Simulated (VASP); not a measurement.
# Fe (P6_3/mmc) in VASP: further runs

Aim: see how the results for Fe move with the level of theory and the settings. Levels: PBE, LDA. Tasks: single point.

Everything below comes from runs of VASP 6.6.1. Logs are shortened: lines on timing, memory, paths and dates and some standing lists are left out, and cuts for length are marked.

## Step 1: The cell of the first run

The structure is hexagonal, space group P6_3/mmc (No. 194). The conventional cell has a = 2.434 Å, b = 2.434 Å, c = 3.880 Å, α = 90.00°, β = 90.00°, γ = 120.00°. Within 3.2 Å of Fe (site symmetry -6m2) lie 12 Fe at 2.40 to 2.43 Å.

This isn't the form of Fe at room conditions, which is bcc.

## Step 2: Single point, PBE (zz strain of +1 %)

Input file INCAR:

```
SYSTEM = Fe
PREC = Accurate
ENCUT = 600
EDIFF = 1E-6
ISMEAR = -1
SIGMA = 0.08
LREAL = .False.
LASPH = .True.
NELM = 120
ALGO = Normal
ISIF = 2
LWAVE = .False.
LCHARG = .False.
GGA = PE
NBANDS = 15
GGA_COMPAT = .False.
```

Input file KPOINTS:

```
regular mesh
0
Gamma
  17 17 10
  0 0 0
```

Input file POSCAR:

```
Fe
1.0
    2.4341575853      0.0000000000      0.0000000000
   -1.2170787927      2.1080423057      0.0000000000
    0.0000000000      0.0000000000      3.8803538147
Fe
2
Direct
    0.3333333333      0.6666666667      0.2500000000
    0.6666666667      0.3333333333      0.7500000000
```

Potentials or basis: VASP PAW PBE potentials, release 64 (Fe).

Command:

```
cat potpaw_PBE.64/Fe/POTCAR > POTCAR
mpirun -np 1 vasp_std > vasp.out
```

OUTCAR:

```text
SYSTEM = Fe
   PREC = Accurate
   ENCUT = 600
   EDIFF = 1E-6
   ISMEAR = -1
   LREAL = .False.
   LASPH = .True.
   NELM = 120
   ISIF = 2
   GGA = PE

 ion  position               nearest neighbor table
   1  0.333  0.667  0.250-   2 2.40   2 2.40   2 2.40   2 2.40   2 2.40   2 2.40
   2  0.667  0.333  0.750-   1 2.40   1 2.40   1 2.40   1 2.40   1 2.40   1 2.40

  LATTYP: Found a hexagonal cell.
 ALAT       =     2.4341575853
 C/A-ratio  =     1.5941259671

  Lattice vectors:

 A1 = (   2.4341575853,   0.0000000000,   0.0000000000)
 A2 = (  -1.2170787927,   2.1080423057,   0.0000000000)
 A3 = (   0.0000000000,   0.0000000000,   3.8803538147)

Analysis of symmetry for initial positions (statically):
=====================================================================
 Subroutine PRICEL returns:
 Original cell was already a primitive cell.

 Routine SETGRP: Setting up the symmetry group for a
 hexagonal supercell.

 Subroutine GETGRP returns: Found 24 space group operations
 (whereof 12 operations were pure point group operations)
 out of a pool of 24 trial point group operations.

The static configuration has the point symmetry D_3d.
 The point group associated with its full space group is D_6h.

Analysis of symmetry for dynamics (positions and initial velocities):
=====================================================================
 Subroutine PRICEL returns:
 Original cell was already a primitive cell.

 Routine SETGRP: Setting up the symmetry group for a
 hexagonal supercell.

 Subroutine GETGRP returns: Found 24 space group operations
 (whereof 12 operations were pure point group operations)
 out of a pool of 24 trial point group operations.

The dynamic configuration has the point symmetry D_3d.
 The point group associated with its full space group is D_6h.

 Subroutine INISYM returns: Found 24 space group operations
 (whereof 12 operations are pure point group operations),
 and found     1 'primitive' translations

----------------------------------------------------------------------------------------

                                     Primitive cell

  volume of cell :      19.9113

  direct lattice vectors                    reciprocal lattice vectors
     2.434157585  0.000000000  0.000000000     0.410819746  0.237186891  0.000000000
    -1.217078793  2.108042306  0.000000000     0.000000000  0.474373781  0.000000000
     0.000000000  0.000000000  3.880353815     0.000000000  0.000000000  0.257708458

  length of vectors
     2.434157585  2.434157585  3.880353815     0.474373781  0.474373781  0.257708458

  position of ions in fractional coordinates (direct lattice)
     0.333333333  0.666666667  0.250000000
     0.666666667  0.333333333  0.750000000

  ion indices of the primitive-cell ions
   primitive index   ion index
                 1           1
                 2           2

----------------------------------------------------------------------------------------

 KPOINTS: regular mesh

Automatic generation of k-mesh.
 Grid dimensions read from file:
 generate k-points for:   17   17   10

 Generating k-lattice:

  Cartesian coordinates                     Fractional coordinates (reciprocal lattice)
     0.024165867  0.013952170  0.000000000     0.058823529  0.000000000  0.000000000
     0.000000000  0.027904340  0.000000000     0.000000000  0.058823529  0.000000000
     0.000000000  0.000000000  0.025770846     0.000000000  0.000000000  0.100000000

  Length of vectors
     0.027904340  0.027904340  0.025770846

  Shift w.r.t. Gamma in fractional coordinates (k-lattice)
     0.000000000  0.000000000  0.000000000

 Subroutine IBZKPT returns following result:
 ===========================================

 Found    198 irreducible k-points:

 Following reciprocal coordinates:
            Coordinates               Weight
  0.000000  0.000000  0.000000      1.000000
  0.058824 -0.000000  0.000000      6.000000
  0.117647 -0.000000  0.000000      6.000000
  0.176471  0.000000  0.000000      6.000000
  0.235294 -0.000000  0.000000      6.000000
  0.294118 -0.000000  0.000000      6.000000
[... 16 lines left out ...]
  0.411765  0.117647  0.000000     12.000000
  0.176471  0.176471  0.000000      6.000000
 [... further k-points ...]
   k-points           NKPTS =    198   k-points in BZ     NKDIM =    198   number of bands    NBANDS=     15
   number of dos      NEDOS =    301   number of ions     NIONS =      2
   total plane-waves  NPLWV =  12800
   dimension x,y,z NGX =    20 NGY =   20 NGZ =   32
   dimension x,y,z NGXF=    40 NGYF=   40 NGZF=   64
   ions per type =               2
   NGX,Y,Z   is equivalent  to a cutoff of  13.66, 13.66, 13.71 a.u.
   NGXF,Y,Z  is equivalent  to a cutoff of  27.32, 27.32, 27.42 a.u.
 SYSTEM =  Fe
   PREC   = accura    normal or accurate (medium, high low for compatibility)
   ISTART =      0    job   : 0-new  1-cont  2-samecut
   ICHARG =      2    charge: 1-file 2-atom 10-const
   ISPIN  =      1    spin polarized calculation?
   LNONCOLLINEAR =      F non collinear calculations
   LSORBIT =      F    spin-orbit coupling
   LASPH  =      T    aspherical Exc in radial PAW
   ENCUT  =  600.0 eV  44.10 Ry    6.64 a.u.   4.86  4.86  7.75*2*pi/ulx,y,z
   NELM   =    120;   NELMIN=  2; NELMDL= -5     # of ELM steps
   EDIFF  = 0.1E-05   stopping-criterion for ELM
   LREAL  =      F    real-space projection
   EDIFFG = 0.1E-04   stopping-criterion for IOM
   NSW    =      0    number of steps for IOM
   IBRION =     -1    ionic relax: 0-MD 1-quasi-New 2-CG
   NFREE  =      0    steps in history (QN), initial steepest desc. (CG)
   ISIF   =      2    stress and relaxation
   ISYM   =      2    0-nonsym 1-usesym 2-fastsym
   POTIM  = 0.5000    time-step for ionic-motion
   TEBEG  =    0.0;   TEEND  =   0.0 temperature during run
   PSTRESS=    0.0 pullay stress
   NELECT =      16.0000    total number of electrons
   NUPDOWN=      -1.0000    fix difference up-down
   EMIN   =  10.00;   EMAX   =-10.00  energy-range for DOS
   EFERMI =   0.00;   METHOD = LEGACY
   ISMEAR =    -1;   SIGMA  =   0.08  broadening in eV -4-tet -1-fermi 0-gaus
   EFERMI_NEDOS =   21; number of points for ismear=-14 and -15
   IALGO  =     38    algorithm
   IMIX   =      4    mixing-type and parameters
     AMIX     =   0.40;   BMIX     =  1.00
     AMIX_MAG =   1.60;   BMIX_MAG =  1.00
  volume/ion in A,a.u.               =       9.96        67.18
  Fermi-wavevector in a.u.,A,eV,Ry     =   1.522001  2.876166 31.517735  2.316488
  Thomas-Fermi vector in A             =   2.630640
   LORBIT       =      0    0 simple, 1 ext, 2 COOP (PROOUT), +10 PAW based schemes
   GGA     = PE    functional components
   LHFCALC =     F    Hartree Fock is set to
   AEXX    =    0.0000 exact exchange contribution
   IVDW    =     0    specifies the selected vdW correction
   LEPSILON=     F    determine dielectric tensor
   LRPA    =     F    only Hartree local field effects (RPA)
 non-spin polarized calculation
  energy-cutoff  :      600.00
  volume of cell :       19.91
 maximum number of plane-waves:       687
 NGX is ok and might be reduce to    20
   NGX =  9   NGY =  9   NGZ = 15

 number of electron      15.9999993 magnetization

 Free energy of the ion-electron system (eV)
  ---------------------------------------------------
  ext. energy  EPLUGINS =         0.00000000
  ---------------------------------------------------
  free energy    TOTEN  =       -16.32253868 eV

  energy without entropy =      -16.26788394  energy(sigma->0) =      -16.29521131

 E-fermi :   7.1764     XC(G=0): -13.9288

 val. band max:        7.1733774249   @ k =   0.1765   0.0588   0.3000
 cond. band min:       7.1802408620   @ k =   0.2941   0.1176   0.2000
 fundamental gap:      0.0068634371
 Fermi energy:         7.1763641720

 k-point     1 :       0.0000    0.0000    0.0000
  band No.  band energies     occupation
      1      -1.8768      2.00000
      2       2.1029      2.00000
      3       5.4742      2.00000
      4       5.4742      2.00000
      5       5.5474      2.00000
      6       5.9428      2.00000
      7       5.9428      2.00000
      8       6.3443      1.99994
      9       6.3443      1.99994
     10       7.6161      0.00816
     11       7.9087      0.00021
     12       7.9087      0.00021
     13      16.0657      0.00000
     14      29.3732      0.00000
     15      33.0571      0.00000

 k-point     2 :       0.0588   -0.0000    0.0000
  band No.  band energies     occupation
      1      -1.7447      2.00000
      2       2.1908      2.00000
      3       5.2721      2.00000
      4       5.5496      2.00000
      5       5.7206      2.00000
      6       5.9036      2.00000
      7       6.0092      2.00000
      8       6.2450      1.99998
      9       6.2923      1.99997
     10       6.8101      1.97968
     11       7.9335      0.00016
     12       8.8861      0.00000
     13      16.0719      0.00000
     14      28.8838      0.00000
     15      31.5790      0.00000

 k-point     3 :       0.1176   -0.0000    0.0000
  band No.  band energies     occupation
      1      -1.3564      2.00000
      2       2.4333      2.00000
      3       4.9934      2.00000
      4       5.6767      2.00000
      5       5.7648      2.00000
      6       5.7699      2.00000
      7       5.9715      2.00000
      8       6.1528      1.99999
      9       6.2021      1.99999
     10       6.3839      1.99990
     11       7.9951      0.00007
     12      10.1003      0.00000
     13      16.0948      0.00000
     14      27.1126      0.00000
     15      30.3848      0.00000
[... 343 lines left out ...]
 k-point    23 :       0.4118    0.1176    0.0000
  band No.  band energies     occupation
      1       2.7349      2.00000
      2       2.8673      2.00000
      3       2.9457      2.00000
      4       4.7327      2.00000
      5       5.1145      2.00000
      6       5.5148      2.00000
      7       6.0772      2.00000
      8       7.9653      0.00010
      9       8.0987      0.00002
     10       8.1781      0.00001
     11      10.2306      0.00000
     12      12.8220      0.00000
     13      18.8814      0.00000
     14      19.5660      0.00000
     15      20.6853      0.00000

 k-point    24 :       0.1765    0.1765    0.0000
  band No.  band energies     occupation
      1       1.1934      2.00000
      2       3.4423      2.00000
      3       3.7314      2.00000
      4       3.9405      2.00000
      5       5.2416      2.00000
      6       5.5956      2.00000
      7       6.0372      2.00000
      8       6.6519      1.99716
      9       7.3105      0.31503
     10       7.8495      0.00044
     11       8.1067      0.00002
     12      14.5907      0.00000
     13      16.5184      0.00000
     14      20.9154      0.00000
     15      21.7099      0.00000

 [... further k-points ...]

------------------------ aborting loop because EDIFF is reached ----------------------------------------

  FORCE on cell =-STRESS in cart. coord.  units (eV):
  Direction    XX          YY          ZZ          XY          YZ          ZX
  --------------------------------------------------------------------------------------
  -------------------------------------------------------------------------------------
  Total        0.9945542      0.9945542      0.5374451     -0.0000000      0.0000000      0.0000000
  in kB       80.0275832     80.0275832     43.2459369     -0.0000000      0.0000000      0.0000000
  external PRESSURE =      67.7670344 kB  Pullay stress =       0.0000000 kB

 VOLUME and BASIS-vectors are now :
 -----------------------------------------------------------------------------
  energy-cutoff  :      600.00
  volume of cell :       19.91
      direct lattice vectors                 reciprocal lattice vectors
     2.434157585  0.000000000  0.000000000     0.410819746  0.237186891  0.000000000
    -1.217078793  2.108042306  0.000000000     0.000000000  0.474373781  0.000000000
     0.000000000  0.000000000  3.880353815     0.000000000  0.000000000  0.257708458

 POSITION                                       TOTAL-FORCE (eV/Angst)
 -----------------------------------------------------------------------------------
     -0.00000      1.40536      0.97009        -0.000000      0.000000      0.000000
      1.21708      0.70268      2.91027         0.000000     -0.000000      0.000000
 -----------------------------------------------------------------------------------
    total drift:                                0.000000     -0.000000     -0.000000

  FREE ENERGIE OF THE ION-ELECTRON SYSTEM (eV)
  ---------------------------------------------------
  free  energy   TOTEN  =       -16.3225386759 eV

  energy  without entropy=      -16.2678839443  energy(sigma->0) =      -16.29521131
```

It took 32 s on 1 thread of AMD EPYC 9R45 (Zen 5), shared host; peak memory 0.15 GiB.

What came out:

- Free energy: -16.3225 eV
- Pressure: 6.8 GPa
- Band gap on the k mesh: zero (bands 8 and 9 overlap by 1.91 eV)

Caveat: the cell differs from its parent crystal (zz strain of +1 %); the cell stands under pressure; the run has no spin polarisation.

## Step 3: Single point, PBE (zz strain of +2 %)

Input file INCAR:

```
PREC = Accurate
ENCUT = 600
EDIFF = 1E-6
ISMEAR = -1
SIGMA = 0.08
LREAL = F
LASPH = T
NELM = 120
ALGO = Normal
ISIF = 2
LWAVE = F
LCHARG = T
GGA = PE
LELF = T
LVHAR = T
NBANDS = 15
GGA_COMPAT = F
```

Input file KPOINTS:

```
Automatic mesh
0
Gamma
  17 17 10
```

Changes to POSCAR since step 2:

```diff
@@ -4,3 +4,3 @@
    -1.2170787927      2.1080423057      0.0000000000
-    0.0000000000      0.0000000000      3.8803538147
+    0.0000000000      0.0000000000      3.9187731594
 Fe
```

Potentials or basis: VASP PAW PBE potentials, release 64 (Fe).

Command:

```
cat potpaw_PBE.64/Fe/POTCAR > POTCAR
mpirun -np 1 vasp_std > vasp.out
```

Wall time 32 s (1 thread of AMD EPYC 9R45 (Zen 5), shared host); peak memory 0.15 GiB.

Results (log left out):

```
Free energy            : -16.3241 eV
Pressure               : 3.7 GPa
Band gap on the k mesh : zero (bands 8 and 9 overlap by 1.88 eV)
```

Stress tensor (GPa, compression positive):
```
 6.43  0.00  0.00
 0.00  6.43  0.00
 0.00  0.00 -1.72
```

Levels at points of the mesh, in eV from the Fermi level:
| k point | band 4 | band 5 | band 6 | band 7 | band 8 | band 9 | band 10 | band 11 | band 12 | band 13 |
| --- | --- | --- | --- | --- | --- | --- | --- | --- | --- | --- |
| (0.00, 0.00, 0.00) | -1.67 | -1.67 | -1.22 | -1.22 | -0.77 | -0.77 | 0.31 | 0.72 | 0.72 | 8.65 |
| (0.00, 0.00, 0.50) | -2.19 | -1.76 | -1.76 | -1.76 | -1.76 | 0.32 | 0.32 | 0.32 | 0.32 | 16.88 |

Caveat: the cell differs from its parent crystal (zz strain of +2 %); the cell stands under pressure; the run has no spin polarisation. Spin polarisation is off, so any magnetic state and its effect on volume and gap are missing.

[end of part 1 of 2]
